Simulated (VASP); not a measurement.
Here is a VASP 6.6.1 calculation.

Contents of INCAR:

```
SYSTEM = HfN
PREC = Accurate
ENCUT = 600
EDIFF = 1E-7
ISMEAR = 0
SIGMA = 0.1
LREAL = .False.
LASPH = .True.
NELM = 120
ALGO = Normal
ISIF = 3
LWAVE = .False.
LCHARG = .False.
GGA = PS
IBRION = 2
NSW = 100
EDIFFG = -0.002
GGA_COMPAT = .False.
NELMIN = 4
```

KPOINTS

```
regular mesh
0
Gamma
  16 16 16
  0 0 0
```

Contents of POSCAR:

```
HfN
1.0
    0.0000000000      2.2500000000      2.2500000000
    2.2500000000      0.0000000000      2.2500000000
    2.2500000000      2.2500000000      0.0000000000
Hf N
1 1
Direct
    0.0000000000      0.0000000000      0.0000000000
    0.5000000000      0.5000000000      0.5000000000
```

Potentials or basis: VASP PAW PBE potentials, release 64 (Hf_pv, N).

The run is started by

```bash
$ cat potpaw_PBE.64/Hf_pv/POTCAR potpaw_PBE.64/N/POTCAR > POTCAR
$ mpirun -np 1 vasp_std > vasp.out
```

Task: Estimate the relaxed cell.

Result: a = 3.175 Å, b = 3.175 Å, c = 3.175 Å, α = 60.00°, β = 60.00°, γ = 60.00°.

Task: Estimate the band gap on the k mesh.

Result: Zero (an odd number of electrons rules out a gap without spin polarisation).

Final structure:
```
Hf N
1.0
     0.00000    2.24481    2.24481
     2.24481    0.00000    2.24481
     2.24481    2.24481    0.00000
Hf N
1 1
Direct
  0.00000 0.00000 0.00000
  0.50000 0.50000 0.50000
```

Caveat: spin-orbit coupling is left out, which moves the levels of the heavy elements; an odd number of electrons without spin polarisation forces a metal; a magnetic or distorted state may lie lower.

Cost: the PBEsol cell relaxation behind this (2 atoms in its input) took 1.8 min of wall time on one MPI rank of Intel Xeon 8481C. The host was shared, so the time is rough.
